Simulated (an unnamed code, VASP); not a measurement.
Two plane-wave programs on LiMg6Mo

```
Mo Mg Li
1.0
     4.20833   -0.01532    0.00426
    -0.01073    4.19674    4.42373
     0.01930   -4.24844    4.47408
Mo Mg Li
1 6 1
Direct
  0.00000 0.12263 0.12263
  0.50000 0.35408 0.35408
  0.50000 0.89297 0.89297
  0.50000 0.36744 0.88049
  0.50000 0.88049 0.36744
  0.00000 0.12829 0.62259
  0.00000 0.62259 0.12829
  0.00000 0.63151 0.63151
```

Alike in both runs: task single point; functional BLYP; k mesh 6 × 5 × 5; occupations methfessel-paxton of order 1, width 0.1 eV; no spin polarisation.

```csv
,VASP,unnamed code
version,VASP 6.6.1,unnamed code
potentials or method,"VASP PAW PBE potentials, release 64 (Mo_sv, Mg, Li_sv)",unnamed-code PAW
plane-wave cutoff (eV),520,420
valence electrons in the cell,29,77
```

|  | VASP | unnamed code | unnamed code less VASP |
| --- | --- | --- | --- |
| gap on the k mesh at the Fermi level (eV) | none | none | - |
| rms of the force components (eV/Å) | 0.019 | 0.019 | -0.0002 |

VASP's potentials were made for PBE, not for BLYP. Atom by atom the forces differ by 0.002 eV/Å (rms over components). A gap of «none» marks a metal or a gap that the smearing closes. VASP's potentials hold 29 valence electrons a cell and the unnamed code's 77, so a difference there can come from the potentials and not from the codes.

Noted on VASP's run: the cutoff is under 1.25 times that of the potentials, so the pressure is a little rough.

Cost of the runs:

|  | VASP | unnamed code |
| --- | --- | --- |
| wall time | not given | 35 s |
| run on | 1 core | 4 threads |
| processor | Intel Xeon 6975P-C (Granite Rapids) | AMD EPYC (Zen 3) |
| launch command | `mpirun -np 1 vasp_std > vasp.out` | `dft run input.yaml --threads 4 --pin off --max-ram 11264MiB --backend cpu --events-out ev --progress --plain --runs-dir out` |

Each time is that of a single run on a shared host, so it is rough. A run may also have computed things that aren't shown. The unnamed code was a development build. These times show the scale of the cost.
